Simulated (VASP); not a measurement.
Write the native input for VASP 6.6.1 that does the following.

* Task: single point
* Functional: r2SCAN
* Dispersion: rVV10
* Potentials or basis: VASP PAW PBE potentials, release 64 (Na_pv, F)
* Cutoff: 660 eV
* k mesh: 8 × 8 × 8
* Occupations: gaussian, width 0.02 eV
* Spin: no spin polarisation
* Dipole correction: no
* Further INCAR settings: ALGO = Normal; EDIFF = 1e-06; NBANDS = 14

The system is NaF.

```
CELL_PARAMETERS angstrom
0.00000 2.28601 2.28601
2.28601 0.00000 2.28601
2.28601 2.28601 0.00000
ATOMIC_POSITIONS crystal
Na 0.00000 0.00000 0.00000
F 0.50000 0.50000 0.50000
```

The input as run:

POSCAR

```
NaF
1.0
    0.0000000000      2.2860065773      2.2860065773
    2.2860065773      0.0000000000      2.2860065773
    2.2860065773      2.2860065773      0.0000000000
Na F
1 1
Direct
    0.0000000000      0.0000000000      0.0000000000
    0.5000000000      0.5000000000      0.5000000000
```

INCAR.step1

```
ALGO     = Normal         # electronic algorithm
EDIFF    = 1E-5           # SCF threshold, eV
ENCUT    = 660            # plane-wave cutoff, eV
GGA      = PE             # functional
GGA_COMPAT= F            
ISMEAR   = 0              # smearing method
LASPH    = T              # aspherical terms in the spheres
LCHARG   = F              # write CHGCAR
LREAL    = F              # projectors in reciprocal space
LWAVE    = T              # write WAVECAR
NBANDS   = 14             # bands
NELM     = 120            # most SCF steps
PREC     = Accurate       # precision mode
SIGMA    = 0.02           # smearing width, eV
```

INCAR.step2

```
ALGO     = Normal         # electronic algorithm
BPARAM   = 11.95        
CPARAM   = 0.0093       
EDIFF    = 1E-6           # SCF threshold, eV
ENCUT    = 660            # plane-wave cutoff, eV
GGA_COMPAT= F            
ISIF     = 2              # what is computed and relaxed
ISMEAR   = 0              # smearing method
ISTART   = 1            
IVDW_NL  = 2            
LASPH    = T              # aspherical terms in the spheres
LCHARG   = F              # write CHGCAR
LMIXTAU  = T            
LREAL    = F              # projectors in reciprocal space
LUSE_VDW = T            
LWAVE    = F              # write WAVECAR
METAGGA  = R2SCAN         # meta-GGA
NBANDS   = 14             # bands
NELM     = 120            # most SCF steps
PREC     = Accurate       # precision mode
SIGMA    = 0.02           # smearing width, eV
```

KPOINTS

```
k-points
0
Gamma
  8 8 8
```

Potentials or basis: VASP PAW PBE potentials, release 64 (Na_pv, F).

The run is started by

```bash
$ cat potpaw_PBE.64/Na_pv/POTCAR potpaw_PBE.64/F/POTCAR > POTCAR
$ cp INCAR.step1 INCAR
$ mpirun -np 1 vasp_std > vasp.out
$ cp INCAR.step2 INCAR
$ mpirun -np 1 vasp_std > vasp.out
```

Results of the run:

* Pressure: -0.9 GPa
* Band gap on the k mesh: 7.33 eV

Caveat: the PAW data sets were made with another functional, which shifts forces and pressure a little.

Run time: 2.2 min on 1 thread of Intel Xeon 8481C, on a shared host, peak memory 0.26 GiB.
